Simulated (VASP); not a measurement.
# TiCo3 (Pm-3m) in VASP: single point with PBEsol

Aim: the single point of TiCo3 with PBEsol.

All numbers are computed with VASP 6.6.1; they aren't measurements. Logs are shortened: lines on timing, memory, paths and dates and some standing lists are left out, and cuts for length are marked.

## Step 1: The cell of the first run

Symmetry: Pm-3m, No. 221, cubic system. The conventional cell has a = 3.614 Å, b = 3.614 Å, c = 3.614 Å, α = 90.00°, β = 90.00°, γ = 90.00°. Ti (site symmetry m-3m) has 12 Co at 2.56 Å within 3.4 Å. Within 3.4 Å of Co (site symmetry 4/mmm) lie 4 Ti at 2.56 Å and 8 Co at 2.56 Å.

## Step 2: Single point, PBEsol, collinear spin, ferrimagnetic start

Contents of INCAR:

```
SYSTEM = TiCo3
  PREC = Accurate
  ENCUT = 550
  EDIFF = 1E-6
  ISMEAR = 0
  SIGMA = 0.01
  LREAL = .FALSE.
  LASPH = .TRUE.
  NELM = 300
  ALGO = All
  ISIF = 2
  LWAVE = .FALSE.
  LCHARG = .FALSE.
  ISPIN = 2
  MAGMOM = -0.42 1.21 1.21 1.21
  LORBIT = 11
  LMAXMIX = 4
  GGA = PS
  NBANDS = 32
  GGA_COMPAT = .FALSE.
  ISEARCH = 1
  KPAR = 4
```

Contents of KPOINTS:

```
regular mesh
0
G
  6 6 6
  0 0 0
```

Contents of POSCAR:

```
TiCo3
1.0
    3.6140000000      0.0000000000      0.0000000000
    0.0000000000      3.6140000000      0.0000000000
    0.0000000000      0.0000000000      3.6140000000
Ti Co
1 3
Direct
    0.0000000000      0.0000000000      0.0000000000
    0.0000000000      0.5000000000      0.5000000000
    0.5000000000      0.0000000000      0.5000000000
    0.5000000000      0.5000000000      0.0000000000
```

Potentials or basis: VASP PAW PBE potentials, release 64 (Ti_sv, Co).

Launch:

```bash
> cat potpaw_PBE.64/Ti_sv/POTCAR potpaw_PBE.64/Co/POTCAR > POTCAR
> mpirun -np 4 vasp_std > vasp.out
```

OUTCAR:

```text
SYSTEM = TiCo3
   PREC = Accurate
   ENCUT = 550
   EDIFF = 1E-6
   ISMEAR = 0
   LREAL = .FALSE.
   LASPH = .TRUE.
   NELM = 300
   ISIF = 2
   ISPIN = 2
   LORBIT = 11
   GGA = PS

 ion  position               nearest neighbor table
   1  0.000  0.000  0.000-   2 2.56   3 2.56   4 2.56   2 2.56   3 2.56   2 2.56   4 2.56   2 2.56
                             3 2.56   4 2.56   3 2.56   4 2.56
   2  0.000  0.500  0.500-   1 2.56   3 2.56   4 2.56   1 2.56   4 2.56   1 2.56   3 2.56   1 2.56
                             3 2.56   4 2.56   4 2.56   3 2.56
   3  0.500  0.000  0.500-   1 2.56   2 2.56   4 2.56   1 2.56   4 2.56   2 2.56   4 2.56   4 2.56
                             1 2.56   2 2.56   1 2.56   2 2.56
   4  0.500  0.500  0.000-   1 2.56   2 2.56   3 2.56   2 2.56   3 2.56   1 2.56   3 2.56   3 2.56
                             1 2.56   2 2.56   2 2.56   1 2.56

  LATTYP: Found a simple cubic cell.
 ALAT       =     3.6140000000

  Lattice vectors:

 A1 = (   3.6140000000,   0.0000000000,   0.0000000000)
 A2 = (   0.0000000000,   3.6140000000,   0.0000000000)
 A3 = (   0.0000000000,   0.0000000000,   3.6140000000)

Analysis of symmetry for initial positions (statically):
=====================================================================
 Subroutine PRICEL returns:
 Original cell was already a primitive cell.

 Routine SETGRP: Setting up the symmetry group for a
 simple cubic supercell.

 Subroutine GETGRP returns: Found 48 space group operations
 (whereof 48 operations were pure point group operations)
 out of a pool of 48 trial point group operations.

The static configuration has the point symmetry O_h .

Analysis of symmetry for dynamics (positions and initial velocities):
=====================================================================
 Subroutine PRICEL returns:
 Original cell was already a primitive cell.

 Routine SETGRP: Setting up the symmetry group for a
 simple cubic supercell.

 Subroutine GETGRP returns: Found 48 space group operations
 (whereof 48 operations were pure point group operations)
 out of a pool of 48 trial point group operations.

The dynamic configuration has the point symmetry O_h .

Analysis of structural, dynamic, and magnetic symmetry:
=====================================================================
 Subroutine PRICEL returns:
 Original cell was already a primitive cell.

 Routine SETGRP: Setting up the symmetry group for a
 simple cubic supercell.

 Subroutine GETGRP returns: Found 48 space group operations
 (whereof 48 operations were pure point group operations)
 out of a pool of 48 trial point group operations.

The overall configuration has the point symmetry O_h .

 Subroutine INISYM returns: Found 48 space group operations
 (whereof 48 operations are pure point group operations),
 and found     1 'primitive' translations

----------------------------------------------------------------------------------------

                                     Primitive cell

  volume of cell :      47.2024

  direct lattice vectors                    reciprocal lattice vectors
     3.614000000  0.000000000  0.000000000     0.276701716  0.000000000  0.000000000
     0.000000000  3.614000000  0.000000000     0.000000000  0.276701716  0.000000000
     0.000000000  0.000000000  3.614000000     0.000000000  0.000000000  0.276701716

  length of vectors
     3.614000000  3.614000000  3.614000000     0.276701716  0.276701716  0.276701716

  position of ions in fractional coordinates (direct lattice)
     0.000000000  0.000000000  0.000000000
     0.000000000  0.500000000  0.500000000
     0.500000000  0.000000000  0.500000000
     0.500000000  0.500000000  0.000000000

  ion indices of the primitive-cell ions
   primitive index   ion index
                 1           1
                 2           2
                 3           3
                 4           4

----------------------------------------------------------------------------------------

 KPOINTS: regular mesh

Automatic generation of k-mesh.
 Grid dimensions read from file:
 generate k-points for:    6    6    6

 Generating k-lattice:

  Cartesian coordinates                     Fractional coordinates (reciprocal lattice)
     0.046116953  0.000000000  0.000000000     0.166666667  0.000000000  0.000000000
     0.000000000  0.046116953  0.000000000     0.000000000  0.166666667  0.000000000
     0.000000000  0.000000000  0.046116953     0.000000000  0.000000000  0.166666667

  Length of vectors
     0.046116953  0.046116953  0.046116953

  Shift w.r.t. Gamma in fractional coordinates (k-lattice)
     0.000000000  0.000000000  0.000000000

 Subroutine IBZKPT returns following result:
 ===========================================

 Found     20 irreducible k-points:

 Following reciprocal coordinates:
            Coordinates               Weight
  0.000000  0.000000  0.000000      1.000000
  0.166667  0.000000  0.000000      6.000000
  0.333333  0.000000  0.000000      6.000000
  0.500000  0.000000  0.000000      3.000000
  0.166667  0.166667  0.000000     12.000000
  0.333333  0.166667  0.000000     24.000000
[... 12 lines left out ...]
  0.500000  0.500000  0.333333      6.000000
  0.500000  0.500000  0.500000      1.000000
   k-points           NKPTS =     20   k-points in BZ     NKDIM =     20   number of bands    NBANDS=     32
   number of dos      NEDOS =    301   number of ions     NIONS =      4
   total plane-waves  NPLWV =  21952
   dimension x,y,z NGX =    28 NGY =   28 NGZ =   28
   dimension x,y,z NGXF=    56 NGYF=   56 NGZF=   56
   ions per type =               1   3
   NGX,Y,Z   is equivalent  to a cutoff of  12.88, 12.88, 12.88 a.u.
   NGXF,Y,Z  is equivalent  to a cutoff of  25.76, 25.76, 25.76 a.u.
 SYSTEM =  TiCo3
   PREC   = accura    normal or accurate (medium, high low for compatibility)
   ISTART =      0    job   : 0-new  1-cont  2-samecut
   ICHARG =      2    charge: 1-file 2-atom 10-const
   ISPIN  =      2    spin polarized calculation?
   LNONCOLLINEAR =      F non collinear calculations
   LSORBIT =      F    spin-orbit coupling
   LASPH  =      T    aspherical Exc in radial PAW
   ENCUT  =  550.0 eV  40.42 Ry    6.36 a.u.   6.91  6.91  6.91*2*pi/ulx,y,z
   NELM   =    300;   NELMIN=  2; NELMDL= -5     # of ELM steps
   EDIFF  = 0.1E-05   stopping-criterion for ELM
   LREAL  =      F    real-space projection
   EDIFFG = 0.1E-04   stopping-criterion for IOM
   NSW    =      0    number of steps for IOM
   IBRION =     -1    ionic relax: 0-MD 1-quasi-New 2-CG
   NFREE  =      0    steps in history (QN), initial steepest desc. (CG)
   ISIF   =      2    stress and relaxation
   ISYM   =      2    0-nonsym 1-usesym 2-fastsym
   POTIM  = 0.5000    time-step for ionic-motion
   TEBEG  =    0.0;   TEEND  =   0.0 temperature during run
   PSTRESS=    0.0 pullay stress
   NELECT =      39.0000    total number of electrons
   NUPDOWN=      -1.0000    fix difference up-down
   EMIN   =  10.00;   EMAX   =-10.00  energy-range for DOS
   EFERMI =   0.00;   METHOD = LEGACY
   ISMEAR =     0;   SIGMA  =   0.01  broadening in eV -4-tet -1-fermi 0-gaus
   EFERMI_NEDOS =   21; number of points for ismear=-14 and -15
   IALGO  =     58    algorithm
   IMIX   =      4    mixing-type and parameters
     AMIX     =   0.40;   BMIX     =  1.00
     AMIX_MAG =   1.60;   BMIX_MAG =  1.00
  volume/ion in A,a.u.               =      11.80        79.63
  Fermi-wavevector in a.u.,A,eV,Ry     =   1.536178  2.902956 32.107613  2.359843
  Thomas-Fermi vector in A             =   2.642863
   LORBIT       =     11    0 simple, 1 ext, 2 COOP (PROOUT), +10 PAW based schemes
   GGA     = PS    functional components
   LHFCALC =     F    Hartree Fock is set to
   AEXX    =    0.0000 exact exchange contribution
   IVDW    =     0    specifies the selected vdW correction
   LEPSILON=     F    determine dielectric tensor
   LRPA    =     F    only Hartree local field effects (RPA)
 spin polarized calculation
 Gauss-broadening in eV      SIGMA  =   0.01
  energy-cutoff  :      550.00
  volume of cell :       47.20
 maximum number of plane-waves:      1409
 NGX is ok and might be reduce to    28

 number of electron      39.0000028 magnetization       2.7407415

 Free energy of the ion-electron system (eV)
  ---------------------------------------------------
  ext. energy  EPLUGINS =         0.00000000
  ---------------------------------------------------
  free energy    TOTEN  =       -32.62269487 eV

  energy without entropy =      -32.62219872  energy(sigma->0) =      -32.62244679

 E-fermi :   9.8453     XC(G=0): -13.2483

 val. band max:        9.8432795770   @ k =   0.5000   0.3333   0.1667
 cond. band min:       9.8491285998   @ k =   0.5000   0.3333   0.0000
 fundamental gap:      0.0058490228
 Fermi energy:         9.8452550120

 spin component 1

 k-point     1 :       0.0000    0.0000    0.0000
  band No.  band energies     occupation
      1     -46.3583      1.00000
      2     -22.7042      1.00000
      3     -22.7042      1.00000
      4     -22.7042      1.00000
      5       1.8242      1.00000
      6       5.3470      1.00000
[... 23 lines left out ...]
     30      20.7837      0.00000
     31      20.7837      0.00000

 k-point     2 :       0.1667    0.0000    0.0000
  band No.  band energies     occupation
      1     -46.3573      1.00000
      2     -22.7186      1.00000
      3     -22.7047      1.00000
      4     -22.7047      1.00000
      5       2.1850      1.00000
      6       5.4585      1.00000
[... 23 lines left out ...]
     30      20.6461      0.00000
     31      22.7613      0.00000

 k-point     3 :       0.3333    0.0000    0.0000
  band No.  band energies     occupation
      1     -46.3553      1.00000
      2     -22.7473      1.00000
      3     -22.7056      1.00000
      4     -22.7056      1.00000
      5       3.1956      1.00000
      6       5.4565      1.00000
[... 567 lines left out ...]
     30      18.2168      0.00000
     31      18.2168      0.00000

 k-point    20 :       0.5000    0.5000    0.5000
  band No.  band energies     occupation
      1     -46.3504      1.00000
      2     -22.7407      1.00000
      3     -22.7407      1.00000
      4     -22.7407      1.00000
      5       5.3319      1.00000
      6       5.3319      1.00000
[... 23 lines left out ...]
     30      17.6599      0.00000
     31      17.6599      0.00000
 Fermi energy:         9.8452550120

 spin component 2

 k-point     1 :       0.0000    0.0000    0.0000
  band No.  band energies     occupation
      1     -46.7167      1.00000
      2     -23.0674      1.00000
      3     -23.0674      1.00000
      4     -23.0674      1.00000
      5       1.8085      1.00000
      6       5.8162      1.00000
[... 23 lines left out ...]
     30      20.9974      0.00000
     31      21.1166      0.00000

 k-point     2 :       0.1667    0.0000    0.0000
  band No.  band energies     occupation
      1     -46.7157      1.00000
      2     -23.0817      1.00000
      3     -23.0679      1.00000
      4     -23.0679      1.00000
      5       2.1712      1.00000
      6       5.9234      1.00000
[... 23 lines left out ...]
     30      20.9579      0.00000
     31      22.7700      0.00000

 k-point     3 :       0.3333    0.0000    0.0000
  band No.  band energies     occupation
      1     -46.7138      1.00000
      2     -23.1100      1.00000
      3     -23.0688      1.00000
      4     -23.0688      1.00000
      5       3.1940      1.00000
      6       5.7609      1.00000
[... 567 lines left out ...]
     30      18.3917      0.00000
     31      18.3917      0.00000

 k-point    20 :       0.5000    0.5000    0.5000
  band No.  band energies     occupation
      1     -46.7089      1.00000
      2     -23.1037      1.00000
      3     -23.1037      1.00000
      4     -23.1037      1.00000
      5       5.7359      1.00000
      6       5.7359      1.00000
[... 23 lines left out ...]
     30      17.8391      0.00000
     31      17.8391      0.00000
 [bands above 31 left out]

------------------------ aborting loop because EDIFF is reached ----------------------------------------

  FORCE on cell =-STRESS in cart. coord.  units (eV):
  Direction    XX          YY          ZZ          XY          YZ          ZX
  --------------------------------------------------------------------------------------
  -------------------------------------------------------------------------------------
  Total       -3.1130529     -3.1130529     -3.1130529     -0.0000000      0.0000000     -0.0000000
  in kB     -105.6653614   -105.6653614   -105.6653614     -0.0000000      0.0000000     -0.0000000
  external PRESSURE =    -105.6653614 kB  Pullay stress =       0.0000000 kB

 VOLUME and BASIS-vectors are now :
 -----------------------------------------------------------------------------
  energy-cutoff  :      550.00
  volume of cell :       47.20
      direct lattice vectors                 reciprocal lattice vectors
     3.614000000  0.000000000  0.000000000     0.276701716  0.000000000  0.000000000
     0.000000000  3.614000000  0.000000000     0.000000000  0.276701716  0.000000000
     0.000000000  0.000000000  3.614000000     0.000000000  0.000000000  0.276701716

 POSITION                                       TOTAL-FORCE (eV/Angst)
 -----------------------------------------------------------------------------------
      0.00000      0.00000      0.00000         0.000000      0.000000      0.000000
      0.00000      1.80700      1.80700         0.000000      0.000000      0.000000
      1.80700      0.00000      1.80700         0.000000      0.000000      0.000000
      1.80700      1.80700      0.00000         0.000000      0.000000      0.000000
 -----------------------------------------------------------------------------------
    total drift:                                0.000000      0.000000      0.000000

  FREE ENERGIE OF THE ION-ELECTRON SYSTEM (eV)
  ---------------------------------------------------
  free  energy   TOTEN  =       -32.6226948665 eV

  energy  without entropy=      -32.6221978377  energy(sigma->0) =      -32.62244635

 total charge

# of ion       s       p       d       tot
------------------------------------------
    1        2.263   6.190   1.919  10.372
    2        0.499   0.496   7.295   8.290
    3        0.499   0.496   7.295   8.290
    4        0.499   0.496   7.295   8.290
--------------------------------------------------
tot          3.762   7.677  23.804  35.243

 magnetization (x)

# of ion       s       p       d       tot
------------------------------------------
    1       -0.008  -0.029  -0.375  -0.413
    2       -0.005  -0.022   1.117   1.090
    3       -0.005  -0.022   1.117   1.090
    4       -0.005  -0.022   1.117   1.090
--------------------------------------------------
tot         -0.024  -0.095   2.975   2.856
```

Run time: 46 s. Hardware: 4 MPI ranks of Intel Xeon Platinum 8259CL at 2.50GHz (Skylake/Cascade Lake), shared host; peak memory 0.25 GiB.

What came out:

```
Free energy                                           : -32.6227 eV
Pressure                                              : -10.6 GPa
Net moment                                            : 2.74 μB per cell
Site moments                                          : Ti -0.41; Co +1.09 μB
Valence electrons inside the program's atomic spheres : Ti 10.37; Co 8.29
```

Levels at points of the mesh, in eV from the Fermi level:
Spin up:
| k point | band 18 | band 19 | band 20 | band 21 | band 22 | band 23 | band 24 | band 25 |
| --- | --- | --- | --- | --- | --- | --- | --- | --- |
| (0.00, 0.00, 0.00) | -0.10 | -0.10 | -0.10 | 2.11 | 2.11 | 3.06 | 3.06 | 3.06 |
| (0.50, 0.00, 0.00) | -1.17 | -1.17 | -0.77 | -0.10 | 1.04 | 1.04 | 1.56 | 2.39 |
| (0.50, 0.50, 0.00) | -1.56 | -1.38 | -1.05 | -0.94 | 1.44 | 1.44 | 1.54 | 1.54 |
| (0.50, 0.50, 0.50) | -0.32 | -0.32 | -0.24 | 0.65 | 0.65 | 0.65 | 1.68 | 1.68 |
Spin down:
| k point | band 15 | band 16 | band 17 | band 18 | band 19 | band 20 | band 21 | band 22 |
| --- | --- | --- | --- | --- | --- | --- | --- | --- |
| (0.00, 0.00, 0.00) | 0.39 | 0.39 | 0.96 | 1.12 | 1.12 | 1.12 | 2.52 | 2.52 |
| (0.50, 0.00, 0.00) | -0.62 | -0.31 | -0.20 | -0.20 | -0.02 | 0.57 | 1.09 | 1.09 |
| (0.50, 0.50, 0.00) | -1.33 | -1.22 | -0.37 | -0.32 | -0.32 | -0.07 | 0.10 | 1.57 |
| (0.50, 0.50, 0.50) | -0.73 | -0.73 | -0.14 | 0.55 | 0.55 | 0.55 | 0.94 | 0.94 |

Caveat: the cell stands under tension; the PAW data sets were made with another functional, which shifts forces and pressure a little.
